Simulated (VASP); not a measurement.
# Se (P3_121) in VASP: further runs

Runs on Se. Level: PBE. Tasks: relaxation of cell and atoms.

Everything below comes from runs of VASP 6.6.1. Logs are shortened: lines on timing, memory, paths and dates and some standing lists are left out, and cuts for length are marked.

## Step 1: The cell of the first run

The structure is trigonal, space group P3_121 (No. 152). The conventional cell has a = 4.366 Å, b = 4.366 Å, c = 4.954 Å, α = 90.00°, β = 90.00°, γ = 120.00°. Within 3.1 Å of Se (site symmetry 2) lie 2 Se at 2.37 Å.

## Step 2: Relaxation of cell and atoms, PBE, target pressure 2 GPa, at which the enthalpy is minimised

Input file INCAR:

```
PREC     = Accurate       # precision mode
ENCUT    = 600            # plane-wave cutoff, eV
EDIFF    = 1E-6           # SCF threshold, eV
ISMEAR   = -1             # smearing method
SIGMA    = 0.05           # smearing width, eV
LREAL    = F              # projectors in reciprocal space
LASPH    = T              # aspherical terms in the spheres
NELM     = 60             # most SCF steps
ALGO     = Normal         # electronic algorithm
ISIF     = 3              # what is computed and relaxed
LWAVE    = F              # write WAVECAR
LCHARG   = F              # write CHGCAR
GGA      = PE             # functional
IBRION   = 2              # ionic algorithm
NSW      = 60             # ionic steps
EDIFFG   = -0.01          # ionic threshold
PSTRESS  = 20.0
```

Input file KPOINTS:

```
Automatic mesh
0
Gamma
  7 7 6
```

Input file POSCAR:

```
Se
1.0
    4.3662000000      0.0000000000      0.0000000000
   -2.1831000000      3.7812401180      0.0000000000
    0.0000000000      0.0000000000      4.9536000000
Se
3
Direct
    0.7746000000      0.7746000000      0.0000000000
    0.0000000000      0.2254000000      0.6666666667
    0.2254000000      0.0000000000      0.3333333333
```

Potentials or basis: VASP PAW PBE potentials, release 64 (Se).

The run is started by

```bash
cat potpaw_PBE.64/Se/POTCAR > POTCAR
mpirun -np 1 vasp_std > vasp.out
```

OUTCAR:

```text
PREC = Accurate
   ENCUT = 600
   EDIFF = 1E-6
   ISMEAR = -1
   LREAL = F
   LASPH = T
   NELM = 60
   ISIF = 3
   GGA = PE
   IBRION = 2
   NSW = 60
   EDIFFG = -0.01
   PSTRESS = 20.0

 ion  position               nearest neighbor table
   1  0.775  0.775  0.000-   2 2.37   3 2.37
   2  0.000  0.225  0.667-   1 2.37   3 2.37
   3  0.225  0.000  0.333-   1 2.37   2 2.37

  LATTYP: Found a hexagonal cell.
 ALAT       =     4.3662000000
 C/A-ratio  =     1.1345334616

  Lattice vectors:

 A1 = (   4.3662000000,   0.0000000000,   0.0000000000)
 A2 = (  -2.1831000000,   3.7812401180,   0.0000000000)
 A3 = (   0.0000000000,   0.0000000000,   4.9536000000)

Analysis of symmetry for initial positions (statically):
=====================================================================
 Subroutine PRICEL returns:
 Original cell was already a primitive cell.

 Routine SETGRP: Setting up the symmetry group for a
 hexagonal supercell.

 Subroutine GETGRP returns: Found  6 space group operations
 (whereof  2 operations were pure point group operations)
 out of a pool of 24 trial point group operations.

The static configuration has the point symmetry C_2 .
 The point group associated with its full space group is D_3 .

Analysis of symmetry for dynamics (positions and initial velocities):
=====================================================================
 Subroutine PRICEL returns:
 Original cell was already a primitive cell.

 Routine SETGRP: Setting up the symmetry group for a
 hexagonal supercell.

 Subroutine GETGRP returns: Found  6 space group operations
 (whereof  2 operations were pure point group operations)
 out of a pool of 24 trial point group operations.

The dynamic configuration has the point symmetry C_2 .
 The point group associated with its full space group is D_3 .

 Subroutine INISYM returns: Found  6 space group operations
 (whereof  2 operations are pure point group operations),
 and found     1 'primitive' translations

----------------------------------------------------------------------------------------

                                     Primitive cell

  volume of cell :      81.7822

  direct lattice vectors                    reciprocal lattice vectors
     4.366200000  0.000000000  0.000000000     0.229032110  0.132231751  0.000000000
    -2.183100000  3.781240118  0.000000000     0.000000000  0.264463501  0.000000000
     0.000000000  0.000000000  4.953600000     0.000000000  0.000000000  0.201873385

  length of vectors
     4.366200000  4.366200000  4.953600000     0.264463501  0.264463501  0.201873385

  position of ions in fractional coordinates (direct lattice)
     0.774600000  0.774600000  0.000000000
     0.000000000  0.225400000  0.666666667
     0.225400000  0.000000000  0.333333333

  ion indices of the primitive-cell ions
   primitive index   ion index
                 1           1
                 2           2
                 3           3

----------------------------------------------------------------------------------------

 KPOINTS: Automatic mesh

Automatic generation of k-mesh.
 Grid dimensions read from file:
 generate k-points for:    7    7    6

 Generating k-lattice:

  Cartesian coordinates                     Fractional coordinates (reciprocal lattice)
     0.032718873  0.018890250  0.000000000     0.142857143  0.000000000  0.000000000
     0.000000000  0.037780500  0.000000000     0.000000000  0.142857143  0.000000000
     0.000000000  0.000000000  0.033645564     0.000000000  0.000000000  0.166666667

  Length of vectors
     0.037780500  0.037780500  0.033645564

  Shift w.r.t. Gamma in fractional coordinates (k-lattice)
     0.000000000  0.000000000  0.000000000

 Subroutine IBZKPT returns following result:
 ===========================================

 Found     40 irreducible k-points:

 Following reciprocal coordinates:
            Coordinates               Weight
  0.000000  0.000000  0.000000      1.000000
  0.142857  0.000000  0.000000      6.000000
  0.285714 -0.000000  0.000000      6.000000
  0.428571  0.000000  0.000000      6.000000
  0.142857  0.142857  0.000000      6.000000
  0.285714  0.142857  0.000000     12.000000
[... 16 lines left out ...]
  0.000000  0.142857  0.333333      6.000000
  0.285714 -0.000000  0.333333      6.000000
 [... further k-points ...]
   k-points           NKPTS =     40   k-points in BZ     NKDIM =     40   number of bands    NBANDS=     13
   number of dos      NEDOS =    301   number of ions     NIONS =      3
   total plane-waves  NPLWV =  51840
   dimension x,y,z NGX =    36 NGY =   36 NGZ =   40
   dimension x,y,z NGXF=    72 NGYF=   72 NGZF=   80
   ions per type =               3
   NGX,Y,Z   is equivalent  to a cutoff of  13.71, 13.71, 13.42 a.u.
   NGXF,Y,Z  is equivalent  to a cutoff of  27.41, 27.41, 26.85 a.u.
 SYSTEM =  unknown system
   PREC   = accura    normal or accurate (medium, high low for compatibility)
   ISTART =      0    job   : 0-new  1-cont  2-samecut
   ICHARG =      2    charge: 1-file 2-atom 10-const
   ISPIN  =      1    spin polarized calculation?
   LNONCOLLINEAR =      F non collinear calculations
   LSORBIT =      F    spin-orbit coupling
   LASPH  =      T    aspherical Exc in radial PAW
   ENCUT  =  600.0 eV  44.10 Ry    6.64 a.u.   8.72  8.72  9.89*2*pi/ulx,y,z
   NELM   =     60;   NELMIN=  2; NELMDL= -5     # of ELM steps
   EDIFF  = 0.1E-05   stopping-criterion for ELM
   LREAL  =      F    real-space projection
   EDIFFG = -.1E-01   stopping-criterion for IOM
   NSW    =     60    number of steps for IOM
   IBRION =      2    ionic relax: 0-MD 1-quasi-New 2-CG
   NFREE  =      1    steps in history (QN), initial steepest desc. (CG)
   ISIF   =      3    stress and relaxation
   ISYM   =      2    0-nonsym 1-usesym 2-fastsym
   POTIM  = 0.5000    time-step for ionic-motion
   TEBEG  =    0.0;   TEEND  =   0.0 temperature during run
   PSTRESS=   20.0 pullay stress
   NELECT =      18.0000    total number of electrons
   NUPDOWN=      -1.0000    fix difference up-down
   EMIN   =  10.00;   EMAX   =-10.00  energy-range for DOS
   EFERMI =   0.00;   METHOD = LEGACY
   ISMEAR =    -1;   SIGMA  =   0.05  broadening in eV -4-tet -1-fermi 0-gaus
   EFERMI_NEDOS =   21; number of points for ismear=-14 and -15
   IALGO  =     38    algorithm
   IMIX   =      4    mixing-type and parameters
     AMIX     =   0.40;   BMIX     =  1.00
     AMIX_MAG =   1.60;   BMIX_MAG =  1.00
  volume/ion in A,a.u.               =      27.26       183.96
  Fermi-wavevector in a.u.,A,eV,Ry     =   0.988430  1.867862 13.292817  0.976995
  Thomas-Fermi vector in A             =   2.119956
   LORBIT       =      0    0 simple, 1 ext, 2 COOP (PROOUT), +10 PAW based schemes
   GGA     = PE    functional components
   LHFCALC =     F    Hartree Fock is set to
   AEXX    =    0.0000 exact exchange contribution
   IVDW    =     0    specifies the selected vdW correction
   LEPSILON=     F    determine dielectric tensor
   LRPA    =     F    only Hartree local field effects (RPA)
 conjugate gradient relaxation of ions
 non-spin polarized calculation
  energy-cutoff  :      600.00
  volume of cell :       81.78
 maximum number of plane-waves:      2756
 NGX is ok and might be reduce to    36

--------------------------------------- Ionic step        1  -------------------------------------------

 number of electron      18.0000000 magnetization

 Free energy of the ion-electron system (eV)
  ---------------------------------------------------
  ext. energy  EPLUGINS =         0.00000000
  ---------------------------------------------------
  free energy    TOTEN  =       -10.47016901 eV

  energy without entropy =      -10.47016863  energy(sigma->0) =      -10.47016882

------------------------ aborting loop because EDIFF is reached ----------------------------------------

  FORCE on cell =-STRESS in cart. coord.  units (eV):
  Direction    XX          YY          ZZ          XY          YZ          ZX
  --------------------------------------------------------------------------------------
  -------------------------------------------------------------------------------------
  Total        1.1715962      1.1715962      2.1088250      0.0000000      0.0000000     -0.0000000
  in kB       22.9524861     22.9524861     41.3135295      0.0000000      0.0000000     -0.0000000
  external PRESSURE =       9.0728339 kB  Pullay stress =      20.0000000 kB
[... 96 lines left out ...]
  FREE ENERGIE OF THE ION-ELECTRON SYSTEM (eV)
  ---------------------------------------------------
  free  energy   TOTEN  =       -10.4981969050 eV

  energy  without entropy=      -10.4981963027  energy(sigma->0) =      -10.49819660

  enthalpy is  TOTEN    =        -9.4633202256 eV   P V=        1.0348766794

[... ionic steps 4 to 9 ...]

--------------------------------------- Ionic step       10  -------------------------------------------

 number of electron      17.9999999 magnetization

------------------------ aborting loop because EDIFF is reached ----------------------------------------

  FORCE on cell =-STRESS in cart. coord.  units (eV):
  Direction    XX          YY          ZZ          XY          YZ          ZX
  --------------------------------------------------------------------------------------
  -------------------------------------------------------------------------------------
  Total        0.8681102      0.8681102      0.9065387     -0.0000000      0.0000000      0.0000000
  in kB       18.4327012     18.4327012     19.2486575     -0.0000000      0.0000000      0.0000000
  external PRESSURE =      -1.2953133 kB  Pullay stress =      20.0000000 kB
[... 63 lines left out ...]
  enthalpy is  TOTEN    =        -9.5094201602 eV   P V=        0.9385400625

--------------------------------------- Ionic step       12  -------------------------------------------

 number of electron      18.0000000 magnetization

 Free energy of the ion-electron system (eV)
  ---------------------------------------------------
  ext. energy  EPLUGINS =         0.00000000
  ---------------------------------------------------
  free energy    TOTEN  =       -10.44586999 eV

  energy without entropy =      -10.44586549  energy(sigma->0) =      -10.44586774

 E-fermi :   3.9271     XC(G=0):  -9.3282

 val. band max:        3.4637647600   @ k =   0.4286   0.1429   0.5000
 cond. band min:       4.4001352340   @ k =   0.2857   0.2857   0.5000
 fundamental gap:      0.9363704740
 Fermi energy:         3.9271323755

 k-point     1 :       0.0000    0.0000    0.0000
  band No.  band energies     occupation
      1     -12.3930      2.00000
      2      -8.3950      2.00000
      3      -8.3950      2.00000
      4      -0.1546      2.00000
      5      -0.0042      2.00000
      6      -0.0042      2.00000
      7       1.6111      2.00000
      8       1.6111      2.00000
      9       2.9747      2.00000
     10       4.9631      0.00000
     11       4.9631      0.00000
     12       5.5211      0.00000
     13       9.9014      0.00000
[... 353 lines left out ...]
 k-point    24 :       0.2857   -0.0000    0.3333
  band No.  band energies     occupation
      1     -11.4967      2.00000
      2     -10.1883      2.00000
      3      -7.2114      2.00000
      4      -1.6220      2.00000
      5      -0.8398      2.00000
      6      -0.0572      2.00000
      7       1.0804      2.00000
      8       1.5002      2.00000
      9       2.2870      2.00000
     10       5.2783      0.00000
     11       5.8719      0.00000
     12       6.6189      0.00000
     13       9.7307      0.00000

 [... further k-points ...]

------------------------ aborting loop because EDIFF is reached ----------------------------------------

  FORCE on cell =-STRESS in cart. coord.  units (eV):
  Direction    XX          YY          ZZ          XY          YZ          ZX
  --------------------------------------------------------------------------------------
  -------------------------------------------------------------------------------------
  Total        0.9218246      0.9218246      0.9077361      0.0000000      0.0000000      0.0000000
  in kB       19.6879355     19.6879355     19.3870383      0.0000000      0.0000000      0.0000000
  external PRESSURE =      -0.4123636 kB  Pullay stress =      20.0000000 kB
[... 18 lines left out ...]
  FREE ENERGIE OF THE ION-ELECTRON SYSTEM (eV)
  ---------------------------------------------------
  free  energy   TOTEN  =       -10.4458699926 eV

  energy  without entropy=      -10.4458654914  energy(sigma->0) =      -10.44586774

  enthalpy is  TOTEN    =        -9.5094339681 eV   P V=        0.9364360245

 reached required accuracy - stopping structural energy minimisation
```

Wall time 3 min (1 thread of AMD EPYC 9R45 (Zen 5), shared host); peak memory 0.22 GiB.

Results:

```
Free energy                                                : -10.4459 eV
Relaxed volume                                             : 25.01 Å³/atom
Relaxed cell                                               : a = 4.111 Å, b = 4.111 Å, c = 5.125 Å, α = 90.00°, β = 90.00°, γ = 120.00°
Space group after relaxing (to 0.1 Å)                      : P3_121 (No. 152)
Energy change on relaxing (the run minimises the enthalpy) : +8.1 meV/atom
Ionic steps                                                : 12
Pressure after relaxing                                    : 2.0 GPa
Largest force after relaxing                               : 0.010 eV/Å
Band gap on the k mesh                                     : 0.94 eV (least direct gap 1.21 eV)
```

Forces in eV/Å, atoms in the order of the input:
```
Se   0.005  0.008  0.000
Se   0.005 -0.008  0.000
Se  -0.010  0.000  0.000
```

Step by step:
```csv
step,energy change (eV),largest force (eV/Å),pressure (GPa),volume (Å³)
1,0.0000,0.4336,2.91,81.78
2,-0.0317,0.1130,0.15,83.62
3,-0.0280,0.0832,1.16,82.90
4,-0.0243,0.0807,1.28,81.75
5,-0.0058,0.0867,1.82,78.32
6,0.0824,0.1378,4.01,71.61
7,0.0224,0.1195,2.63,75.40
8,0.0214,0.1329,1.11,75.52
9,0.0190,0.0070,1.89,75.46
10,0.0190,0.0093,1.87,75.46
11,0.0222,0.0097,1.93,75.19
12,0.0243,0.0097,1.96,75.02
```

Final structure:
```
CELL_PARAMETERS angstrom
4.11138 0.00000 0.00000
-2.05569 3.56056 0.00000
0.00000 0.00000 5.12451
ATOMIC_POSITIONS crystal
Se 0.75546 0.75546 0.00000
Se 0.00000 0.24454 0.66667
Se 0.24454 0.00000 0.33333
```

Caveat: the cell is relaxed towards a set pressure, so the run minimises the enthalpy, not the energy. A k mesh can miss the band edges.

## Step 3: Relaxation of cell and atoms, PBE, target pressure 5 GPa, at which the enthalpy is minimised

Input file INCAR:

```
SYSTEM = Se
ALGO = Normal ; EDIFF = 1E-6
EDIFFG = -0.01 ; ENCUT = 600
GGA = PE ; IBRION = 2
ISIF = 3 ; ISMEAR = -1
LASPH = .True. ; LCHARG = .False.
LREAL = .False. ; LWAVE = .False.
NELM = 80 ; NSW = 60
PREC = Accurate ; PSTRESS = 50.0
SIGMA = 0.05
```

Input file KPOINTS:

```
k-points
0
Gamma
  7 7 6
  0 0 0
```

POSCAR is that of step 2.

Potentials or basis: VASP PAW PBE potentials, release 64 (Se).

The run is started by

```bash
cat potpaw_PBE.64/Se/POTCAR > POTCAR
mpirun -np 1 vasp_std > vasp.out
```

It took 4.1 min on 1 thread of AMD EPYC 9R45 (Zen 5), shared host; peak memory 0.21 GiB.

It converged, with:

* Free energy: -10.3100 eV
* Relaxed volume: 22.81 Å³/atom
* Relaxed cell: a = 3.916 Å, b = 3.916 Å, c = 5.152 Å, α = 90.00°, β = 90.00°, γ = 120.00°
* Space group after relaxing (to 0.1 Å): P3_121 (No. 152)
* Energy change on relaxing (the run minimises the enthalpy): +53.4 meV/atom
* Ionic steps: 18
* Pressure after relaxing: 5.0 GPa
* Largest force after relaxing: 0.005 eV/Å
* Band gap on the k mesh: 0.85 eV (least direct gap 1.03 eV)

Forces in eV/Å, atoms in the order of the input:
```
Se  -0.003 -0.004  0.000
Se  -0.003  0.004  0.000
Se   0.005  0.000  0.000
```

Step by step:
```tsv
step	energy change (eV)	largest force (eV/Å)	pressure (GPa)	volume (Å³)
1	0.0000	0.4336	2.91	81.78
2	0.0539	0.6133	4.74	77.63
3	0.1879	0.8782	8.24	72.04
4	0.1794	0.7454	7.96	71.39
5	0.1797	0.4156	7.43	69.47
6	0.2778	0.0125	7.83	65.61
7	0.2393	0.0843	7.55	66.66
8	0.1851	0.0065	5.94	67.94
9	0.1503	0.0763	4.76	68.96
10	0.1522	0.0719	4.83	68.90
11	0.1515	0.0595	4.86	68.87
12	0.1506	0.0218	4.92	68.80
13	0.1538	0.0554	5.05	68.65
14	0.1523	0.0346	5.01	68.69
15	0.1517	0.0197	4.91	68.70
16	0.1512	0.0061	4.81	68.72
17	0.1534	0.0062	4.85	68.64
18	0.1601	0.0050	4.98	68.42
```

Final structure:
```
CELL_PARAMETERS angstrom
3.91621 0.00000 0.00000
-1.95810 3.39153 0.00000
0.00000 0.00000 5.15165
ATOMIC_POSITIONS crystal
Se 0.74088 0.74088 0.00000
Se 0.00000 0.25912 0.66667
Se 0.25912 0.00000 0.33333
```

Levels at points of the mesh, in eV from the valence-band top:
```tsv
k point	band 5	band 6	band 7	band 8	band 9	band 10	band 11	band 12	band 13
(0.00, 0.00, 0.00)	-3.23	-3.23	-1.84	-1.84	-0.64	1.45	1.45	2.18	6.40
(0.00, 0.00, 0.50)	-3.02	-3.02	-1.42	-1.15	-1.15	0.85	0.91	0.91	5.36
```

Caveat: the cell is relaxed towards a set pressure, so the run minimises the enthalpy, not the energy; the volume moved by over 15 % at a fixed basis, so the end points are rough. A k mesh can miss the band edges.

(Part 1 of 2 ends here.)
